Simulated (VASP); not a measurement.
# FeO (Fm-3m) in VASP: single point with PBEsol

Aim: the single point of FeO with PBEsol.

Program: VASP 6.6.1. These are calculated values, not measurements. Logs are shortened: lines on timing, memory, paths and dates and some standing lists are left out, and cuts for length are marked.

### Step 1. The cell of the first run

It takes space group Fm-3m (No. 225, cubic). The conventional cell has a = 4.311 Å, b = 4.311 Å, c = 4.311 Å, α = 90.00°, β = 90.00°, γ = 90.00°. Within 2.9 Å of Fe (site symmetry m-3m) lie 6 O at 2.16 Å. Within 2.9 Å of O (site symmetry m-3m) lie 6 Fe at 2.16 Å.

### Step 2. Single point, PBEsol, collinear spin, ferromagnetic start

File INCAR:

```
PREC     = Accurate       # precision mode
ENCUT    = 600            # plane-wave cutoff, eV
EDIFF    = 1E-6           # SCF threshold, eV
ISMEAR   = 0              # smearing method
SIGMA    = 0.1            # smearing width, eV
LREAL    = False          # projectors in reciprocal space
LASPH    = True           # aspherical terms in the spheres
NELM     = 200            # most SCF steps
ALGO     = Normal         # electronic algorithm
ISIF     = 2              # what is computed and relaxed
LWAVE    = False          # write WAVECAR
LCHARG   = False          # write CHGCAR
ISPIN    = 2              # spin polarisation
MAGMOM   = 4 0            # initial moments
LORBIT   = 11             # projections on sites
LMAXMIX  = 4              # l up to which the mixer works
GGA      = PS             # functional
NBANDS   = 18             # bands
GGA_COMPAT= False
```

File KPOINTS:

```
regular mesh
0
Gamma
  8 8 8
```

File POSCAR:

```
FeO
1.0
    0.0000000000     -2.1554000000     -2.1554000000
    2.1554000000      0.0000000000     -2.1554000000
    2.1554000000     -2.1554000000      0.0000000000
Fe O
1 1
Direct
    0.0000000000      0.0000000000      0.0000000000
    0.5000000000      0.5000000000      0.5000000000
```

Potentials or basis: VASP PAW PBE potentials, release 64 (Fe, O).

The run is started by

```console
> cat potpaw_PBE.64/Fe/POTCAR potpaw_PBE.64/O/POTCAR > POTCAR
> mpirun -np 1 vasp_std > vasp.out
```

OUTCAR:

```text
PREC = Accurate
   ENCUT = 600
   EDIFF = 1E-6
   ISMEAR = 0
   LREAL = False
   LASPH = True
   NELM = 200
   ISIF = 2
   ISPIN = 2
   LORBIT = 11
   GGA = PS

 ion  position               nearest neighbor table
   1  0.000  0.000  0.000-   2 2.16   2 2.16   2 2.16   2 2.16   2 2.16   2 2.16
   2  0.500  0.500  0.500-   1 2.16   1 2.16   1 2.16   1 2.16   1 2.16   1 2.16

  LATTYP: Found a face centered cubic cell.
 ALAT       =     4.3108000000

  Lattice vectors:

 A1 = (   0.0000000000,  -2.1554000000,  -2.1554000000)
 A2 = (   2.1554000000,   0.0000000000,  -2.1554000000)
 A3 = (   2.1554000000,  -2.1554000000,   0.0000000000)

Analysis of symmetry for initial positions (statically):
=====================================================================
 Subroutine PRICEL returns:
 Original cell was already a primitive cell.

 Routine SETGRP: Setting up the symmetry group for a
 face centered cubic supercell.

 Subroutine GETGRP returns: Found 48 space group operations
 (whereof 48 operations were pure point group operations)
 out of a pool of 48 trial point group operations.

The static configuration has the point symmetry O_h .

Analysis of symmetry for dynamics (positions and initial velocities):
=====================================================================
 Subroutine PRICEL returns:
 Original cell was already a primitive cell.

 Routine SETGRP: Setting up the symmetry group for a
 face centered cubic supercell.

 Subroutine GETGRP returns: Found 48 space group operations
 (whereof 48 operations were pure point group operations)
 out of a pool of 48 trial point group operations.

The dynamic configuration has the point symmetry O_h .

Analysis of structural, dynamic, and magnetic symmetry:
=====================================================================
 Subroutine PRICEL returns:
 Original cell was already a primitive cell.

 Routine SETGRP: Setting up the symmetry group for a
 face centered cubic supercell.

 Subroutine GETGRP returns: Found 48 space group operations
 (whereof 48 operations were pure point group operations)
 out of a pool of 48 trial point group operations.

The overall configuration has the point symmetry O_h .

 Subroutine INISYM returns: Found 48 space group operations
 (whereof 48 operations are pure point group operations),
 and found     1 'primitive' translations

----------------------------------------------------------------------------------------

                                     Primitive cell

[... 106 lines left out ...]
   EFERMI_NEDOS =   21; number of points for ismear=-14 and -15
   IALGO  =     38    algorithm
   IMIX   =      4    mixing-type and parameters
     AMIX     =   0.40;   BMIX     =  1.00
     AMIX_MAG =   1.60;   BMIX_MAG =  1.00
  volume/ion in A,a.u.               =      10.01        67.57
  Fermi-wavevector in a.u.,A,eV,Ry     =   1.452935  2.745650 28.722187  2.111021
  Thomas-Fermi vector in A             =   2.570260
   LORBIT       =     11    0 simple, 1 ext, 2 COOP (PROOUT), +10 PAW based schemes
   GGA     = PS    functional components
   LHFCALC =     F    Hartree Fock is set to
   AEXX    =    0.0000 exact exchange contribution
   IVDW    =     0    specifies the selected vdW correction
   LEPSILON=     F    determine dielectric tensor
   LRPA    =     F    only Hartree local field effects (RPA)
 spin polarized calculation
 Gauss-broadening in eV      SIGMA  =   0.10
  energy-cutoff  :      600.00
  volume of cell :       20.03
 maximum number of plane-waves:       692
   NGX = 13   NGY = 13   NGZ = 13

 number of electron      13.9999999 magnetization       4.0022548

 Free energy of the ion-electron system (eV)
  ---------------------------------------------------
  ext. energy  EPLUGINS =         0.00000000
  ---------------------------------------------------
  free energy    TOTEN  =       -15.84196678 eV

  energy without entropy =      -15.83290948  energy(sigma->0) =      -15.83743813

 E-fermi :   6.0782     XC(G=0): -12.4113

 val. band max:        6.0560578936   @ k =   0.0000   0.0000   0.0000
 cond. band min:       6.0814769685   @ k =  -0.2500   0.3750   0.1250
 fundamental gap:      0.0254190749
 Fermi energy:         6.0782203018

 spin component 1

 k-point     1 :       0.0000    0.0000    0.0000
  band No.  band energies     occupation
      1     -14.6251      1.00000
      2       2.1882      1.00000
      3       2.1882      1.00000
      4       2.1882      1.00000
      5       2.2298      1.00000
      6       2.2298      1.00000
[... 493 lines left out ...]
     17      32.4751      0.00000
     18      33.7288      0.00000

 [... further k-points ...]

 spin component 2

 k-point     1 :       0.0000    0.0000    0.0000
  band No.  band energies     occupation
      1     -14.0651      1.00000
      2       2.8241      1.00000
      3       2.8241      1.00000
      4       2.8241      1.00000
      5       5.3261      1.00000
      6       5.3263      1.00000
[... 493 lines left out ...]
     17      32.9676      0.00000
     18      34.5774      0.00000

 [... further k-points ...]
[... 5 lines left out ...]
  --------------------------------------------------------------------------------------
  -------------------------------------------------------------------------------------
  Total       -1.0534943     -1.0534943     -1.0534943     -0.0000000      0.0000000      0.0000000
  in kB      -84.2808975    -84.2808975    -84.2808975     -0.0000000      0.0000000      0.0000000
  external PRESSURE =     -84.2808975 kB  Pullay stress =       0.0000000 kB

 VOLUME and BASIS-vectors are now :
 -----------------------------------------------------------------------------
  energy-cutoff  :      600.00
  volume of cell :       20.03
      direct lattice vectors                 reciprocal lattice vectors
     0.000000000 -2.155400000 -2.155400000    -0.231975503 -0.231975503 -0.231975503
     2.155400000  0.000000000 -2.155400000     0.231975503  0.231975503 -0.231975503
     2.155400000 -2.155400000  0.000000000     0.231975503 -0.231975503  0.231975503

 POSITION                                       TOTAL-FORCE (eV/Angst)
 -----------------------------------------------------------------------------------
      0.00000      0.00000      0.00000         0.000000      0.000000     -0.000000
      2.15540     -2.15540     -2.15540        -0.000000     -0.000000      0.000000
 -----------------------------------------------------------------------------------
    total drift:                                0.000000      0.000000      0.000000

  FREE ENERGIE OF THE ION-ELECTRON SYSTEM (eV)
  ---------------------------------------------------
  free  energy   TOTEN  =       -15.8419667772 eV

  energy  without entropy=      -15.8329094843  energy(sigma->0) =      -15.83743813

 total charge

# of ion       s       p       d       tot
------------------------------------------
    1        0.292   0.364   6.085   6.742
    2        1.548   3.416   0.000   4.964
--------------------------------------------------
tot          1.840   3.780   6.085  11.706

 magnetization (x)

# of ion       s       p       d       tot
------------------------------------------
    1        0.027   0.021   3.564   3.612
    2        0.030   0.273   0.000   0.303
--------------------------------------------------
tot          0.057   0.294   3.564   3.916
```

stdout:

```text
POSCAR found type information on POSCAR FeO
 POSCAR found :  2 types and       2 ions
 scaLAPACK will be used
 -----------------------------------------------------------------------------
|                                                                             |
|                                                                             |
|     You enforced a specific xc type in the INCAR file but a different       |
|     I HOPE YOU KNOW WHAT YOU ARE DOING!                                     |
|                                                                             |
 -----------------------------------------------------------------------------

 LDA part: xc-table for (Slater+PW92), standard interpolation
 POSCAR, INCAR and KPOINTS ok, starting setup
 FFT: planning ... GRIDC
 FFT: planning ... GRID_SOFT
 FFT: planning ... GRID
 WAVECAR not read
 entering main loop
```

Wall time 33 s (1 thread of Intel Xeon 8481C, shared host); peak memory 0.16 GiB.

Results:

```yaml
Free_energy: -15.8420 eV
Pressure: -8.4 GPa
Band_gap_on_the_k_mesh: zero (filled and empty bands overlap)
Net_moment: 4.00 μB per cell
Site_moments: Fe +3.61; O +0.30 μB
Valence_electrons_inside_the_program's_atomic_spheres: Fe 6.74; O 4.96
```

Levels at points of the mesh, in eV from the Fermi level:
Spin up:
```
           k point  band 7  band 8  band 9  band 10  band 11  band 12
(0.00, 0.00, 0.00)   -3.85   -3.67   -3.67    -0.02    15.22    16.85
(0.50, 0.00, 0.00)   -2.50   -0.33   -0.33     3.91     8.36    12.37
(0.50, 0.50, 0.00)   -2.79   -2.79   -2.78     5.14     8.60    10.59
```
Spin down:
```
           k point  band 1  band 2  band 3  band 4  band 5  band 6  band 7  band 8  band 9  band 10
(0.00, 0.00, 0.00)  -20.14   -3.25   -3.25   -3.25   -0.75   -0.75   -0.75    0.11    0.11     0.79
(0.50, 0.00, 0.00)  -18.93   -8.06   -5.19   -5.19    0.39    0.39    0.60    2.74    2.74     4.44
(0.50, 0.50, 0.00)  -18.92   -6.94   -4.44   -4.44   -2.16    0.65    0.74    0.74    1.07     6.47
```

Caveat: the cell stands under tension; the PAW data sets were made with another functional, which shifts forces and pressure a little; a cell with one magnetic atom can't hold antiferromagnetic order, which such compounds often take; semilocal functionals often make such compounds metallic where correlation or magnetic order opens a gap, which also shifts bond lengths. With open d or f shells a metallic result of PBEsol can be an artefact of self-interaction; +U or a hybrid may open a gap.

The gap in the log of VASP goes by the Fermi energy; the results here count the filled bands.